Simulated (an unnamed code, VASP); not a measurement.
**LiSi2 in VASP and in the unnamed code**

```xyz
6
Lattice="-1.8900 2.9776 3.4373 -1.8890 -1.8954 2.6735 3.7857 1.1022 6.1311" Properties=species:S:1:pos:R:3 pbc="T T T"
Li   -3.7789    1.0823    6.1107
Li    0.0033    1.0921    6.1211
Si   -1.8896    0.2776    4.2064
Si    1.8927    0.2876    4.2168
Si   -1.8861    1.8967    8.0253
Si    1.8964    1.9069    8.0354
```

Change from the starting cell: marcasite type (Pnnm, No. 58); cell x2, atoms moved at random (sigma 0.05 Å) and cell strained at random (1.5 %), then relaxed without symmetry.

Alike in both runs: functional PBE; k mesh 8 × 8 × 4; occupations gaussian, width 0.1 eV; no spin polarisation.

The unnamed code relaxed the structure, and its values are those at the end. VASP's run is a single point on that final structure, the one shown.

```csv
,VASP,unnamed code
version,VASP 6.6.1,unnamed code
potentials or method,"VASP PAW PBE potentials, release 64 (Li_sv, Si)","scalar-relativistic, plane waves, PAW"
plane-wave cutoff (eV),520,420
valence electrons in the cell,22,22
```

|  | VASP | unnamed code | unnamed code less VASP |
| --- | --- | --- | --- |
| gap on the k mesh at the Fermi level (eV) | none | none | - |
| rms of the force components (eV/Å) | 0.007 | 0.002 | -0.0053 |

A gap of «none» marks a metal or a gap that the smearing closes.

Noted on VASP's run: the cutoff is under 1.25 times that of the potentials, so the pressure is a little rough.

Time and hardware:

|  | VASP | unnamed code |
| --- | --- | --- |
| wall time | not given | 5.5 min |
| run on | 1 core | 1 thread |
| processor | Intel Xeon 8259CL | Arm Neoverse V1 |
| launch command | `mpirun -np 1 vasp_std > vasp.out` | `dft run input.yaml --threads 1 --pin off --max-ram 2560MiB --backend cpu --events-out ev --progress --plain --runs-dir out` |

Each run was timed once on a host shared with other jobs, which can slow it. The unnamed code's time covers its whole relaxation, of 14 steps. The unnamed code was a development build. These times show the scale of the cost.
